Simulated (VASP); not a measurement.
# NiO (rock salt type) (Fm-3m) in VASP: notebook

The runs below take NiO (rock salt type) through single point, with r2SCAN.

Everything below comes from runs of VASP 6.6.1. Logs are shortened: lines on timing, memory, paths and dates and some standing lists are left out, and cuts for length are marked.

### Step 1. The cell of the first run

The structure is cubic, space group Fm-3m (No. 225). The conventional cell has a = 4.089 Å, b = 4.089 Å, c = 4.089 Å, α = 90.00°, β = 90.00°, γ = 90.00°. Within 2.7 Å of Ni (site symmetry m-3m) lie 6 O at 2.04 Å. Within 2.7 Å of O (site symmetry m-3m) lie 6 Ni at 2.04 Å.

### Step 2. Single point, r2SCAN

File POSCAR:

```
NiO
1.0
    0.0000000000      2.0445720710      2.0445720710
    2.0445720710      0.0000000000      2.0445720710
    2.0445720710      2.0445720710      0.0000000000
Ni O
1 1
Direct
    0.0000000000      0.0000000000      0.0000000000
    0.5000000000      0.5000000000      0.5000000000
```

File INCAR.step1:

```
PREC     = Accurate       # precision mode
ENCUT    = 520            # plane-wave cutoff, eV
ISMEAR   = -1             # smearing method
SIGMA    = 0.1            # smearing width, eV
LREAL    = F              # projectors in reciprocal space
LASPH    = T              # aspherical terms in the spheres
NELM     = 80             # most SCF steps
NBANDS   = 15             # bands
GGA      = PE             # functional
ALGO     = Normal         # electronic algorithm
EDIFF    = 1E-4           # SCF threshold, eV
LWAVE    = T              # write WAVECAR
LCHARG   = F              # write CHGCAR
```

File INCAR.step2:

```
PREC     = Accurate       # precision mode
ENCUT    = 520            # plane-wave cutoff, eV
EDIFF    = 1E-6           # SCF threshold, eV
ISMEAR   = -1             # smearing method
SIGMA    = 0.1            # smearing width, eV
LREAL    = F              # projectors in reciprocal space
LASPH    = T              # aspherical terms in the spheres
NELM     = 80             # most SCF steps
ALGO     = Normal         # electronic algorithm
ISIF     = 2              # what is computed and relaxed
LWAVE    = F              # write WAVECAR
LCHARG   = F              # write CHGCAR
METAGGA  = R2SCAN         # meta-GGA
LMIXTAU  = T            
NBANDS   = 15             # bands
ISTART   = 1
```

File KPOINTS:

```
Automatic mesh
0
Gamma
  14 14 14
```

Potentials or basis: VASP PAW PBE potentials, release 64 (Ni, O).

Run with:

```
> cat potpaw_PBE.64/Ni/POTCAR potpaw_PBE.64/O/POTCAR > POTCAR
> cp INCAR.step1 INCAR
> mpirun -np 1 vasp_std > vasp.out
> cp INCAR.step2 INCAR
> mpirun -np 1 vasp_std > vasp.out
```

OUTCAR:

```text
PREC = Accurate
   ENCUT = 520
   EDIFF = 1E-6
   ISMEAR = -1
   LREAL = F
   LASPH = T
   NELM = 80
   ISIF = 2
   METAGGA = R2SCAN
   ISTART = 1

 ion  position               nearest neighbor table
   1  0.000  0.000  0.000-   2 2.04   2 2.04   2 2.04   2 2.04   2 2.04   2 2.04
   2  0.500  0.500  0.500-   1 2.04   1 2.04   1 2.04   1 2.04   1 2.04   1 2.04

  LATTYP: Found a face centered cubic cell.
 ALAT       =     4.0891441420

  Lattice vectors:

 A1 = (   0.0000000000,   2.0445720710,   2.0445720710)
 A2 = (   2.0445720710,   0.0000000000,   2.0445720710)
 A3 = (   2.0445720710,   2.0445720710,   0.0000000000)

Analysis of symmetry for initial positions (statically):
=====================================================================
 Subroutine PRICEL returns:
 Original cell was already a primitive cell.

 Routine SETGRP: Setting up the symmetry group for a
 face centered cubic supercell.

 Subroutine GETGRP returns: Found 48 space group operations
 (whereof 48 operations were pure point group operations)
 out of a pool of 48 trial point group operations.

The static configuration has the point symmetry O_h .

Analysis of symmetry for dynamics (positions and initial velocities):
=====================================================================
 Subroutine PRICEL returns:
 Original cell was already a primitive cell.

 Routine SETGRP: Setting up the symmetry group for a
 face centered cubic supercell.

 Subroutine GETGRP returns: Found 48 space group operations
 (whereof 48 operations were pure point group operations)
 out of a pool of 48 trial point group operations.

The dynamic configuration has the point symmetry O_h .

 Subroutine INISYM returns: Found 48 space group operations
 (whereof 48 operations are pure point group operations),
 and found     1 'primitive' translations

----------------------------------------------------------------------------------------

                                     Primitive cell

  volume of cell :      17.0937

  direct lattice vectors                    reciprocal lattice vectors
     0.000000000  2.044572071  2.044572071    -0.244549951  0.244549951  0.244549951
     2.044572071  0.000000000  2.044572071     0.244549951 -0.244549951  0.244549951
     2.044572071  2.044572071  0.000000000     0.244549951  0.244549951 -0.244549951

  length of vectors
     2.891461552  2.891461552  2.891461552     0.423572940  0.423572940  0.423572940

  position of ions in fractional coordinates (direct lattice)
     0.000000000  0.000000000  0.000000000
[... 83 lines left out ...]
   NFREE  =      0    steps in history (QN), initial steepest desc. (CG)
   ISIF   =      2    stress and relaxation
   ISYM   =      2    0-nonsym 1-usesym 2-fastsym
   POTIM  = 0.5000    time-step for ionic-motion
   TEBEG  =    0.0;   TEEND  =   0.0 temperature during run
   PSTRESS=    0.0 pullay stress
   NELECT =      16.0000    total number of electrons
   NUPDOWN=      -1.0000    fix difference up-down
   EMIN   =  10.00;   EMAX   =-10.00  energy-range for DOS
   EFERMI =   0.00;   METHOD = LEGACY
   ISMEAR =    -1;   SIGMA  =   0.10  broadening in eV -4-tet -1-fermi 0-gaus
   EFERMI_NEDOS =   21; number of points for ismear=-14 and -15
   IALGO  =     38    algorithm
   IMIX   =      4    mixing-type and parameters
     AMIX     =   0.40;   BMIX     =  1.00
     AMIX_MAG =   1.60;   BMIX_MAG =  1.00
  volume/ion in A,a.u.               =       8.55        57.68
  Fermi-wavevector in a.u.,A,eV,Ry     =   1.601410  3.026225 34.892310  2.564512
  Thomas-Fermi vector in A             =   2.698392
   LORBIT       =      0    0 simple, 1 ext, 2 COOP (PROOUT), +10 PAW based schemes
   METAGGA = R2SCAN    functional components
   LHFCALC =     F    Hartree Fock is set to
   AEXX    =    0.0000 exact exchange contribution
   IVDW    =     0    specifies the selected vdW correction
   LEPSILON=     F    determine dielectric tensor
   LRPA    =     F    only Hartree local field effects (RPA)
 non-spin polarized calculation
  energy-cutoff  :      520.00
  volume of cell :       17.09
 maximum number of plane-waves:       475
 NGX is ok and might be reduce to    24
   NGX = 11   NGY = 11   NGZ = 11

 number of electron      15.9999993 magnetization

 Free energy of the ion-electron system (eV)
  ---------------------------------------------------
  ext. energy  EPLUGINS =         0.00000000
  ---------------------------------------------------
  free energy    TOTEN  =       -19.29513155 eV

  energy without entropy =      -19.23953818  energy(sigma->0) =      -19.26733487

 E-fermi :   8.8157     XC(G=0): -13.8304

 val. band max:        8.7922262905   @ k =  -0.4286   0.3571   0.0714
 cond. band min:       8.8204829582   @ k =  -0.3571   0.4286   0.1429
 fundamental gap:      0.0282566677
 Fermi energy:         8.8156543567

 k-point     1 :       0.0000    0.0000    0.0000
  band No.  band energies     occupation
      1     -13.5274      2.00000
      2       5.0964      2.00000
      3       5.0964      2.00000
      4       5.0964      2.00000
      5       6.3448      2.00000
      6       6.3448      2.00000
      7       6.3448      2.00000
      8       7.1082      2.00000
      9       7.1083      2.00000
     10      11.1771      0.00000
     11      27.5735      0.00000
     12      28.9229      0.00000
     13      28.9229      0.00000
     14      28.9229      0.00000
[... 401 lines left out ...]
      2       1.7008      2.00000
      3       3.4618      2.00000
      4       3.7286      2.00000
      5       6.3185      2.00000
      6       7.1267      2.00000
      7       7.3245      2.00000
      8       8.1323      1.99785
      9       9.0117      0.24674
     10      14.7125      0.00000
     11      22.3471      0.00000
     12      24.5110      0.00000
     13      26.4665      0.00000
     14      28.9015      0.00000
     15      34.7681      0.00000

 [... further k-points ...]
[... 5 lines left out ...]
  --------------------------------------------------------------------------------------
  -------------------------------------------------------------------------------------
  Total        0.4724228      0.4724228      0.4724228      0.0000000      0.0000000      0.0000000
  in kB       44.2796503     44.2796503     44.2796503      0.0000000      0.0000000      0.0000000
  external PRESSURE =      44.2796503 kB  Pullay stress =       0.0000000 kB

 VOLUME and BASIS-vectors are now :
 -----------------------------------------------------------------------------
  energy-cutoff  :      520.00
  volume of cell :       17.09
      direct lattice vectors                 reciprocal lattice vectors
     0.000000000  2.044572071  2.044572071    -0.244549951  0.244549951  0.244549951
     2.044572071  0.000000000  2.044572071     0.244549951 -0.244549951  0.244549951
     2.044572071  2.044572071  0.000000000     0.244549951  0.244549951 -0.244549951

 POSITION                                       TOTAL-FORCE (eV/Angst)
 -----------------------------------------------------------------------------------
      0.00000      0.00000      0.00000         0.000000      0.000000      0.000000
      2.04457      2.04457      2.04457        -0.000000     -0.000000     -0.000000
 -----------------------------------------------------------------------------------
    total drift:                                0.000000     -0.000000     -0.000000

  FREE ENERGIE OF THE ION-ELECTRON SYSTEM (eV)
  ---------------------------------------------------
  free  energy   TOTEN  =       -19.2951315511 eV

  energy  without entropy=      -19.2395381839  energy(sigma->0) =      -19.26733487
```

It took 37 s on 1 thread of Intel Xeon 6975P-C (Granite Rapids), shared host; peak memory 0.15 GiB.

Results:

| Property | Result |
| --- | --- |
| Free energy | -19.2951 eV |
| Pressure | 4.4 GPa |
| Band gap on the k mesh | zero (band 8 reaches 10.22 eV, above the bottom of band 9 at 7.11 eV) |

Caveat: the PAW data sets were made with another functional, which shifts forces and pressure a little; the run has no spin polarisation; semilocal functionals often make such compounds metallic where correlation or magnetic order opens a gap, which also shifts bond lengths. Spin polarisation is off, so any magnetic state and its effect on volume and gap are missing.

### Step 3. Single point, r2SCAN

This run uses another cell than the first one, of 8.82 Å³/atom, 1.032 times its volume.

File POSCAR:

```
NiO
1.0
    0.0000000000      2.0658712295      2.0658712295
    2.0658712295      0.0000000000      2.0658712295
    2.0658712295      2.0658712295      0.0000000000
Ni O
1 1
Direct
    0.0000000000      0.0000000000      0.0000000000
    0.5000000000      0.5000000000      0.5000000000
```

File INCAR.step1:

```
ALGO = Normal
EDIFF = 1E-4
ENCUT = 520
GGA = PE
ISMEAR = -1
LASPH = True
LCHARG = False
LREAL = False
LWAVE = True
NBANDS = 15
NELM = 100
PREC = Accurate
SIGMA = 0.1
```

File INCAR.step2:

```
ALGO = Normal
EDIFF = 1E-6
ENCUT = 520
ISIF = 2
ISMEAR = -1
ISTART = 1
LASPH = True
LCHARG = False
LMIXTAU = True
LREAL = False
LWAVE = False
METAGGA = R2SCAN
NBANDS = 15
NELM = 100
PREC = Accurate
SIGMA = 0.1
```

File KPOINTS:

```
k-points
0
Gamma
  14 14 14
```

Potentials or basis: VASP PAW PBE potentials, release 64 (Ni, O).

Run with:

```
> cat potpaw_PBE.64/Ni/POTCAR potpaw_PBE.64/O/POTCAR > POTCAR
> cp INCAR.step1 INCAR
> mpirun -np 1 vasp_std > vasp.out
> cp INCAR.step2 INCAR
> mpirun -np 1 vasp_std > vasp.out
```

OUTCAR:

```text
EDIFF = 1E-6
   ENCUT = 520
   ISIF = 2
   ISMEAR = -1
   ISTART = 1
   LASPH = True
   LREAL = False
   METAGGA = R2SCAN
   NELM = 100
   PREC = Accurate

 ion  position               nearest neighbor table
   1  0.000  0.000  0.000-   2 2.07   2 2.07   2 2.07   2 2.07   2 2.07   2 2.07
   2  0.500  0.500  0.500-   1 2.07   1 2.07   1 2.07   1 2.07   1 2.07   1 2.07

  LATTYP: Found a face centered cubic cell.
 ALAT       =     4.1317424590

  Lattice vectors:

 A1 = (   0.0000000000,   2.0658712295,   2.0658712295)
 A2 = (   2.0658712295,   0.0000000000,   2.0658712295)
 A3 = (   2.0658712295,   2.0658712295,   0.0000000000)

Analysis of symmetry for initial positions (statically):
=====================================================================
 Subroutine PRICEL returns:
 Original cell was already a primitive cell.

 Routine SETGRP: Setting up the symmetry group for a
 face centered cubic supercell.

 Subroutine GETGRP returns: Found 48 space group operations
 (whereof 48 operations were pure point group operations)
 out of a pool of 48 trial point group operations.

The static configuration has the point symmetry O_h .

Analysis of symmetry for dynamics (positions and initial velocities):
=====================================================================
 Subroutine PRICEL returns:
 Original cell was already a primitive cell.

 Routine SETGRP: Setting up the symmetry group for a
 face centered cubic supercell.

 Subroutine GETGRP returns: Found 48 space group operations
 (whereof 48 operations were pure point group operations)
 out of a pool of 48 trial point group operations.

The dynamic configuration has the point symmetry O_h .

 Subroutine INISYM returns: Found 48 space group operations
 (whereof 48 operations are pure point group operations),
 and found     1 'primitive' translations

----------------------------------------------------------------------------------------

[... 116 lines left out ...]
   LORBIT       =      0    0 simple, 1 ext, 2 COOP (PROOUT), +10 PAW based schemes
   METAGGA = R2SCAN    functional components
   LHFCALC =     F    Hartree Fock is set to
   AEXX    =    0.0000 exact exchange contribution
   IVDW    =     0    specifies the selected vdW correction
   LEPSILON=     F    determine dielectric tensor
   LRPA    =     F    only Hartree local field effects (RPA)
 non-spin polarized calculation
  energy-cutoff  :      520.00
  volume of cell :       17.63
 maximum number of plane-waves:       531
 NGX is ok and might be reduce to    24
   NGX = 11   NGY = 11   NGZ = 11

 number of electron      15.9999989 magnetization

 Free energy of the ion-electron system (eV)
  ---------------------------------------------------
  ext. energy  EPLUGINS =         0.00000000
  ---------------------------------------------------
  free energy    TOTEN  =       -19.29804242 eV

  energy without entropy =      -19.24046971  energy(sigma->0) =      -19.26925606

 E-fermi :   8.3140     XC(G=0): -13.6245

 val. band max:        8.2957715562   @ k =  -0.4286   0.3571   0.0714
 cond. band min:       8.3271774288   @ k =  -0.3571   0.4286   0.1429
 fundamental gap:      0.0314058725
 Fermi energy:         8.3139925670

 k-point     1 :       0.0000    0.0000    0.0000
  band No.  band energies     occupation
      1     -13.6984      2.00000
      2       4.7508      2.00000
      3       4.7508      2.00000
      4       4.7508      2.00000
      5       5.9569      2.00000
      6       5.9570      2.00000
      7       5.9570      2.00000
      8       6.6999      2.00000
      9       6.7000      2.00000
     10      10.5026      0.00000
     11      26.9769      0.00000
     12      28.1939      0.00000
     13      28.1939      0.00000
     14      28.1939      0.00000
[... 401 lines left out ...]
      2       1.4604      2.00000
      3       3.1829      2.00000
      4       3.4389      2.00000
      5       5.9336      2.00000
      6       6.6985      2.00000
      7       6.8806      2.00000
      8       7.6715      1.99677
      9       8.4983      0.27342
     10      14.0174      0.00000
     11      21.6932      0.00000
     12      23.7688      0.00000
     13      25.7053      0.00000
     14      28.1029      0.00000
     15      33.8949      0.00000

 [... further k-points ...]
[... 5 lines left out ...]
  --------------------------------------------------------------------------------------
  -------------------------------------------------------------------------------------
  Total       -0.3217426     -0.3217426     -0.3217426     -0.0000000      0.0000000      0.0000000
  in kB      -29.2334098    -29.2334098    -29.2334098     -0.0000000      0.0000000      0.0000000
  external PRESSURE =     -29.2334098 kB  Pullay stress =       0.0000000 kB

 VOLUME and BASIS-vectors are now :
 -----------------------------------------------------------------------------
  energy-cutoff  :      520.00
  volume of cell :       17.63
      direct lattice vectors                 reciprocal lattice vectors
     0.000000000  2.065871229  2.065871229    -0.242028638  0.242028638  0.242028638
     2.065871229  0.000000000  2.065871229     0.242028638 -0.242028638  0.242028638
     2.065871229  2.065871229  0.000000000     0.242028638  0.242028638 -0.242028638

 POSITION                                       TOTAL-FORCE (eV/Angst)
 -----------------------------------------------------------------------------------
      0.00000      0.00000      0.00000         0.000000      0.000000      0.000000
      2.06587      2.06587      2.06587        -0.000000     -0.000000     -0.000000
 -----------------------------------------------------------------------------------
    total drift:                                0.000000     -0.000000     -0.000000

  FREE ENERGIE OF THE ION-ELECTRON SYSTEM (eV)
  ---------------------------------------------------
  free  energy   TOTEN  =       -19.2980424194 eV

  energy  without entropy=      -19.2404697064  energy(sigma->0) =      -19.26925606
```

OUTCAR.step1:

```text
EDIFF = 1E-4
   ENCUT = 520
   GGA = PE
   ISMEAR = -1
   LASPH = True
[... 653 lines left out ...]
      0.00000      0.00000      0.00000         0.000000      0.000000      0.000000
      2.06587      2.06587      2.06587         0.000000     -0.000000      0.000000
 -----------------------------------------------------------------------------------
    total drift:                                0.000000     -0.000000     -0.000000

  FREE ENERGIE OF THE ION-ELECTRON SYSTEM (eV)
  ---------------------------------------------------
  free  energy   TOTEN  =       -11.4042034432 eV

  energy  without entropy=      -11.3433342146  energy(sigma->0) =      -11.37376883
```

OSZICAR.step1:

```text
N       E                     dE             d eps       ncg     rms          rms(c)
DAV:   1     0.778054215590E+02    0.77805E+02   -0.77518E+03  3280   0.140E+03
DAV:   2    -0.958151168730E+01   -0.87387E+02   -0.77057E+02  3449   0.261E+02
DAV:   3    -0.135558518600E+02   -0.39743E+01   -0.38739E+01  3750   0.602E+01
DAV:   4    -0.135911007407E+02   -0.35249E-01   -0.35237E-01  3725   0.555E+00
DAV:   5    -0.135919179467E+02   -0.81721E-03   -0.81719E-03  3907   0.858E-01    0.133E+01
DAV:   6    -0.128358193123E+02    0.75610E+00   -0.12242E+01  3251   0.685E+01    0.147E+01
DAV:   7    -0.114627671663E+02    0.13731E+01   -0.54490E+00  3330   0.581E+01    0.519E+00
DAV:   8    -0.114070959961E+02    0.55671E-01   -0.34227E-01  3942   0.105E+01    0.183E+00
DAV:   9    -0.114047988126E+02    0.22972E-02   -0.27293E-02  3738   0.224E+00    0.233E-01
DAV:  10    -0.114042748311E+02    0.52398E-03   -0.33995E-03  3952   0.129E+00    0.101E-01
DAV:  11    -0.114042034432E+02    0.71388E-04   -0.46812E-04  4307   0.345E-01
   1 F= -.11404203E+02 E0= -.11373769E+02  d E =-.608692E-01
```

It took 37 s on 1 thread of Intel Xeon 6975P-C (Granite Rapids), shared host; peak memory 0.16 GiB.

Results:

* Free energy: -19.2980 eV
* Pressure: -2.9 GPa
* Band gap on the k mesh: zero (band 8 reaches 9.67 eV, above the bottom of band 9 at 6.70 eV)

Levels at points of the mesh, in eV from the Fermi level:
```
           k point  band 6  band 7  band 8  band 9  band 10  band 11
(0.00, 0.00, 0.00)   -2.36   -2.36   -1.61   -1.61     2.19    18.66
(0.50, 0.00, 0.00)   -1.49   -1.09    1.35    1.35     6.20    11.06
(0.50, 0.50, 0.00)   -1.25   -1.25   -1.20   -0.61     7.10    11.51
```

Caveat: the PAW data sets were made with another functional, which shifts forces and pressure a little; the run has no spin polarisation; semilocal functionals often make such compounds metallic where correlation or magnetic order opens a gap, which also shifts bond lengths. With open d or f shells a metallic result of r2SCAN can be an artefact of self-interaction; +U or a hybrid may open a gap.
